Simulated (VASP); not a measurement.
# MgTe (P6_3mc) in VASP: equation of state with PBE

Aim: the equation of state of MgTe with PBE.

All numbers are computed with VASP 6.6.1; they aren't measurements. Logs are shortened: lines on timing, memory, paths and dates and some standing lists are left out, and cuts for length are marked.

## 1. The cell of the first run

Symmetry: P6_3mc, No. 186, hexagonal system. Conventional cell: a = 4.520 Å, b = 4.520 Å, c = 7.330 Å, α = 90.00°, β = 90.00°, γ = 120.00°. Within 3.6 Å of Te (site symmetry 3m) lie 4 Mg at 2.74 to 2.82 Å. Mg (site symmetry 3m) has 4 Te at 2.74 to 2.82 Å within 3.6 Å.

## 2. Equation of state, PBE

The input, POSCAR.step1:

```
MgTe
1.0
    4.3801155297      0.0000000000      0.0000000000
   -2.1900577649      3.7932913202      0.0000000000
    0.0000000000      0.0000000000      7.1031519542
Te Mg
2 2
Direct
    0.6666666667      0.3333333333      0.8850000000
    0.3333333333      0.6666666667      0.3850000000
    0.6666666667      0.3333333333      0.5000000000
    0.3333333333      0.6666666667      0.0000000000
```

The input, POSCAR.step2:

```
MgTe
1.0
    4.4277292114      0.0000000000      0.0000000000
   -2.2138646057      3.8345259781      0.0000000000
    0.0000000000      0.0000000000      7.1803661769
Te Mg
2 2
Direct
    0.6666666667      0.3333333333      0.8850000000
    0.3333333333      0.6666666667      0.3850000000
    0.6666666667      0.3333333333      0.5000000000
    0.3333333333      0.6666666667      0.0000000000
```

The input, POSCAR.step3:

```
MgTe
1.0
    4.4743403126      0.0000000000      0.0000000000
   -2.2371701563      3.8748923759      0.0000000000
    0.0000000000      0.0000000000      7.2559545335
Te Mg
2 2
Direct
    0.6666666667      0.3333333333      0.8850000000
    0.3333333333      0.6666666667      0.3850000000
    0.6666666667      0.3333333333      0.5000000000
    0.3333333333      0.6666666667      0.0000000000
```

The input, POSCAR.step4:

```
MgTe
1.0
    4.5200000000      0.0000000000      0.0000000000
   -2.2600000000      3.9144348251      0.0000000000
    0.0000000000      0.0000000000      7.3300000000
Te Mg
2 2
Direct
    0.6666666667      0.3333333333      0.8850000000
    0.3333333333      0.6666666667      0.3850000000
    0.6666666667      0.3333333333      0.5000000000
    0.3333333333      0.6666666667      0.0000000000
```

The input, POSCAR.step5:

```
MgTe
1.0
    4.5647553859      0.0000000000      0.0000000000
   -2.2823776930      3.9531941263      0.0000000000
    0.0000000000      0.0000000000      7.4025789776
Te Mg
2 2
Direct
    0.6666666667      0.3333333333      0.8850000000
    0.3333333333      0.6666666667      0.3850000000
    0.6666666667      0.3333333333      0.5000000000
    0.3333333333      0.6666666667      0.0000000000
```

The input, POSCAR.step6:

```
MgTe
1.0
    4.6086499573      0.0000000000      0.0000000000
   -2.3043249787      3.9912079402      0.0000000000
    0.0000000000      0.0000000000      7.4737619884
Te Mg
2 2
Direct
    0.6666666667      0.3333333333      0.8850000000
    0.3333333333      0.6666666667      0.3850000000
    0.6666666667      0.3333333333      0.5000000000
    0.3333333333      0.6666666667      0.0000000000
```

The input, POSCAR.step7:

```
MgTe
1.0
    4.6517239489      0.0000000000      0.0000000000
   -2.3258619745      4.0285111111      0.0000000000
    0.0000000000      0.0000000000      7.5436142800
Te Mg
2 2
Direct
    0.6666666667      0.3333333333      0.8850000000
    0.3333333333      0.6666666667      0.3850000000
    0.6666666667      0.3333333333      0.5000000000
    0.3333333333      0.6666666667      0.0000000000
```

The input, INCAR:

```
  GGA = PE
  ISMEAR = 0
  SIGMA = 0.03
  LWAVE = F
  LCHARG = F
  ISIF = 2
  NSW = 0
  ENCUT = 690
  PREC = Accurate
  LASPH = T
  LREAL = F
  ALGO = Normal
  EDIFF = 1E-7
  NELM = 120
  GGA_COMPAT = F
  EFERMI = MIDGAP
```

The input, KPOINTS:

```
k-points
0
Gamma
  6 6 3
```

Potentials or basis: VASP PAW PBE potentials, release 64 (Te_GW, Mg_sv_GW).

Started as:

```bash
> cat potpaw_PBE.64/Te_GW/POTCAR potpaw_PBE.64/Mg_sv_GW/POTCAR > POTCAR
> cp POSCAR.step1 POSCAR
> mpirun -np 1 vasp_std > vasp.out
> cp POSCAR.step2 POSCAR
> mpirun -np 1 vasp_std > vasp.out
> cp POSCAR.step3 POSCAR
> mpirun -np 1 vasp_std > vasp.out
> cp POSCAR.step4 POSCAR
> mpirun -np 1 vasp_std > vasp.out
> cp POSCAR.step5 POSCAR
> mpirun -np 1 vasp_std > vasp.out
> cp POSCAR.step6 POSCAR
> mpirun -np 1 vasp_std > vasp.out
> cp POSCAR.step7 POSCAR
> mpirun -np 1 vasp_std > vasp.out
```

OUTCAR:

```text
GGA = PE
   ISMEAR = 0
   ISIF = 2
   NSW = 0
   ENCUT = 690
   PREC = Accurate
   LASPH = T
   LREAL = F
   EDIFF = 1E-7
   NELM = 120
   EFERMI = MIDGAP

 Found     14 irreducible k-points:

 Following reciprocal coordinates:
            Coordinates               Weight
  0.000000  0.000000  0.000000      1.000000
  0.166667  0.000000  0.000000      6.000000
  0.333333  0.000000  0.000000      6.000000
  0.500000  0.000000  0.000000      3.000000
  0.166667  0.166667  0.000000      6.000000
  0.333333  0.166667  0.000000     12.000000
   k-points           NKPTS =     14   k-points in BZ     NKDIM =     14   number of bands    NBANDS=     20
   number of dos      NEDOS =    301   number of ions     NIONS =      4
   total plane-waves  NPLWV = 112000
   dimension x,y,z NGX =    40 NGY =   40 NGZ =   70
   dimension x,y,z NGXF=    80 NGYF=   80 NGZF=  140
   ions per type =               2   2
   NGX,Y,Z   is equivalent  to a cutoff of  14.30, 14.30, 15.43 a.u.
   NGXF,Y,Z  is equivalent  to a cutoff of  28.59, 28.59, 30.85 a.u.
 SYSTEM =  unknown system
   PREC   = accura    normal or accurate (medium, high low for compatibility)
   ISTART =      0    job   : 0-new  1-cont  2-samecut
   ICHARG =      2    charge: 1-file 2-atom 10-const
   ISPIN  =      1    spin polarized calculation?
   LNONCOLLINEAR =      F non collinear calculations
   LSORBIT =      F    spin-orbit coupling
   LASPH  =      T    aspherical Exc in radial PAW
   ENCUT  =  690.0 eV  50.71 Ry    7.12 a.u.   9.96  9.96 16.16*2*pi/ulx,y,z
   NELM   =    120;   NELMIN=  2; NELMDL=  0     # of ELM steps
   EDIFF  = 0.1E-06   stopping-criterion for ELM
   LREAL  =      F    real-space projection
   EDIFFG = 0.1E-05   stopping-criterion for IOM
   NSW    =      0    number of steps for IOM
   IBRION =     -1    ionic relax: 0-MD 1-quasi-New 2-CG
   NFREE  =      0    steps in history (QN), initial steepest desc. (CG)
   ISIF   =      2    stress and relaxation
   ISYM   =      2    0-nonsym 1-usesym 2-fastsym
   POTIM  = 0.5000    time-step for ionic-motion
   TEBEG  =    0.0;   TEEND  =   0.0 temperature during run

   SCALEE = 1.0000    scale energy and forces
   PSTRESS=    0.0 pullay stress
   NELECT =      32.0000    total number of electrons
   NUPDOWN=      -1.0000    fix difference up-down
   EMIN   =  10.00;   EMAX   =-10.00  energy-range for DOS
   EFERMI =   0.00;   METHOD = MIDGAP
   ISMEAR =     0;   SIGMA  =   0.03  broadening in eV -4-tet -1-fermi 0-gaus
   EFERMI_NEDOS =   21; number of points for ismear=-14 and -15
   IALGO  =     38    algorithm
   IMIX   =      4    mixing-type and parameters
     AMIX     =   0.40;   BMIX     =  1.00
     AMIX_MAG =   1.60;   BMIX_MAG =  1.00
  volume/ion in A,a.u.               =      35.34       238.49
  Fermi-wavevector in a.u.,A,eV,Ry     =   0.997728  1.885433 13.544072  0.995461
  Thomas-Fermi vector in A             =   2.129904
   LORBIT       =      0    0 simple, 1 ext, 2 COOP (PROOUT), +10 PAW based schemes
   GGA     = PE    functional components
   LHFCALC =     F    Hartree Fock is set to
   AEXX    =    0.0000 exact exchange contribution
   IVDW    =     0    specifies the selected vdW correction
   LEPSILON=     F    determine dielectric tensor
   LRPA    =     F    only Hartree local field effects (RPA)

   CSHIFT  =0.1000    complex shift for real part using Kramers Kronig

   OMEGAMAX=  -1.0    maximum frequency
 non-spin polarized calculation
 Gauss-broadening in eV      SIGMA  =   0.03
  energy-cutoff  :      690.00
  volume of cell :      141.36
 maximum number of plane-waves:      5835
 NGX is ok and might be reduce to    40
   NGX = 19   NGY = 19   NGZ = 33

 number of electron      32.0000003 magnetization

 Free energy of the ion-electron system (eV)
  ---------------------------------------------------
  ext. energy  EPLUGINS =         0.00000000
  ---------------------------------------------------
  free energy    TOTEN  =       -41.08795666 eV

  energy without entropy =      -41.08795666  energy(sigma->0) =      -41.08795666

 E-fermi :   2.9088     XC(G=0):  -7.7494

 val. band max:        1.8260020056   @ k =   0.0000   0.0000   0.0000
 cond. band min:       3.9915762284   @ k =   0.0000   0.0000   0.0000
 fundamental gap:      2.1655742228
 Fermi energy:         2.9087891170

 k-point     1 :       0.0000    0.0000    0.0000
  band No.  band energies     occupation
      1     -73.4662      2.00000
      2     -73.4660      2.00000
      3     -40.2298      2.00000
      4     -40.2292      2.00000
      5     -40.2224      2.00000
      6     -40.2224      2.00000
[... 12 lines left out ...]
     19       6.9457      0.00000
     20       6.9463      0.00000

 k-point     2 :       0.1667    0.0000    0.0000
  band No.  band energies     occupation
      1     -73.4662      2.00000
      2     -73.4661      2.00000
      3     -40.2299      2.00000
      4     -40.2293      2.00000
      5     -40.2224      2.00000
      6     -40.2224      2.00000
[... 12 lines left out ...]
     19       6.6649      0.00000
     20       7.2617      0.00000

 k-point     3 :       0.3333    0.0000    0.0000
  band No.  band energies     occupation
      1     -73.4662      2.00000
      2     -73.4661      2.00000
      3     -40.2297      2.00000
      4     -40.2293      2.00000
      5     -40.2226      2.00000
      6     -40.2225      2.00000
[... 12 lines left out ...]
     19       6.3703      0.00000
     20       7.4258      0.00000

 k-point     4 :       0.5000    0.0000    0.0000
  band No.  band energies     occupation
      1     -73.4662      2.00000
      2     -73.4662      2.00000
      3     -40.2297      2.00000
      4     -40.2296      2.00000
      5     -40.2228      2.00000
      6     -40.2227      2.00000
[... 12 lines left out ...]
     19       6.0445      0.00000
     20       7.2903      0.00000

 k-point     5 :       0.1667    0.1667    0.0000
  band No.  band energies     occupation
      1     -73.4662      2.00000
      2     -73.4661      2.00000
      3     -40.2297      2.00000
      4     -40.2293      2.00000
      5     -40.2226      2.00000
      6     -40.2225      2.00000
[... 12 lines left out ...]
     19       6.4475      0.00000
     20       6.6546      0.00000

 k-point     6 :       0.3333    0.1667    0.0000
  band No.  band energies     occupation
      1     -73.4663      2.00000
      2     -73.4662      2.00000
      3     -40.2297      2.00000
      4     -40.2295      2.00000
      5     -40.2227      2.00000
      6     -40.2227      2.00000
[... 12 lines left out ...]
     19       6.2887      0.00000
     20       7.3246      0.00000

 [... further k-points ...]
[... 5 lines left out ...]
  --------------------------------------------------------------------------------------
  -------------------------------------------------------------------------------------
  Total       -0.6070372     -0.6070372     -1.3103001      0.0000000     -0.0000000      0.0000000
  in kB       -6.8799917     -6.8799917    -14.8505790      0.0000000     -0.0000000      0.0000000
  external PRESSURE =      -9.5368541 kB  Pullay stress =       0.0000000 kB

 VOLUME and BASIS-vectors are now :
 -----------------------------------------------------------------------------
  energy-cutoff  :      690.00
  volume of cell :      141.36
      direct lattice vectors                 reciprocal lattice vectors
     4.651723949  0.000000000  0.000000000     0.214974064  0.124115333  0.000000000
    -2.325861974  4.028511111  0.000000000     0.000000000  0.248230667  0.000000000
     0.000000000  0.000000000  7.543614280     0.000000000  0.000000000  0.132562451

 POSITION                                       TOTAL-FORCE (eV/Angst)
 -----------------------------------------------------------------------------------
      2.32586      1.34284      6.67610        -0.000000      0.000000     -0.189849
     -0.00000      2.68567      2.90429         0.000000     -0.000000     -0.189849
      2.32586      1.34284      3.77181         0.000000      0.000000      0.189849
     -0.00000      2.68567      0.00000        -0.000000      0.000000      0.189849
 -----------------------------------------------------------------------------------
    total drift:                                0.000000     -0.000000     -0.000304

  FREE ENERGIE OF THE ION-ELECTRON SYSTEM (eV)
  ---------------------------------------------------
  free  energy   TOTEN  =       -41.0879566561 eV

  energy  without entropy=      -41.0879566561  energy(sigma->0) =      -41.08795666
```

It took 7.5 min on 1 thread of Intel Xeon Platinum 8175M at 2.50GHz (Skylake/Cascade Lake), shared host; peak memory 0.35 GiB.

What came out:

```
Equilibrium volume                        : 34.56 Å³/atom
Bulk modulus at fixed shape and positions : 34 GPa
Pressure derivative of the bulk modulus   : 4.1
```

Energy against volume, from the lowest point:
```tsv
volume (Å³/atom)	energy (meV/atom)
29.505	102.30
30.477	63.13
31.450	34.68
32.423	15.50
33.396	4.29
34.368	0.00
35.341	1.69
```

Caveat: the cell was scaled at fixed shape and fractional positions, which overstates the stiffness of a crystal with free parameters, most of all of layers and chains; spin-orbit coupling is left out, which moves the levels of the heavy elements.
